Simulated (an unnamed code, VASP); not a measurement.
## One calculation of CoSn3, two programs

```xyz
4
Lattice="0.0000 3.4771 3.4771 3.4771 0.0000 3.4771 3.4771 3.4771 0.0000" Properties=species:S:1:pos:R:3 pbc="T T T"
Sn    1.7386    1.7386    1.7386
Sn    5.2157    5.2157    5.2157
Sn    3.4771    3.4771    3.4771
Co    0.0000    0.0000    0.0000
```

Alike in both runs: functional PBEsol; k mesh 12 × 12 × 12; occupations gaussian, width 0.1 eV; collinear spin.

The unnamed code relaxed the structure, and its values are those at the end. VASP's run is a single point on that final structure, the one shown.

|  | VASP | unnamed code |
| --- | --- | --- |
| version | VASP 6.6.1 | unnamed code |
| potentials or method | VASP PAW PBE potentials, release 64 (Sn_d, Co) | scalar-relativistic, plane waves, PAW |
| plane-wave cutoff (eV) | 520 | 420 |
| valence electrons in the cell | 51 | 59 |

```tsv
	VASP	unnamed code	unnamed code less VASP
gap on the k mesh at the Fermi level (eV)	none	none	-
pressure (GPa)	-0.6	0.0	+0.60
net moment per atom (μB)	0.05	0.18	+0.134
size of the moment on the site where the two differ most (μB)	0.27	0.93	+0.664
```

The net moments are unlike, so the other rows may belong to different states. VASP's potentials were made for PBE, not for PBEsol. Site moments also hang on the region over which each program counts them. A gap of «none» marks a metal or a gap that the smearing closes. VASP's potentials hold 51 valence electrons a cell and the unnamed code's 59, so a difference there can come from the potentials and not from the codes. The unnamed code's warnings: seeded moment not kept.

Time and hardware:

- unnamed code: 171 s of wall time on 1 thread of an Intel Xeon Platinum 8259CL (Skylake/Cascade Lake), started by `dft run input.yaml --threads 1 --pin off --max-ram 2560MiB --backend cpu --events-out ev --progress --plain --runs-dir out`.

Each run was timed once on a shared host, so it is rough. The unnamed code's time covers its whole relaxation, of 5 steps. The unnamed code was a development build.
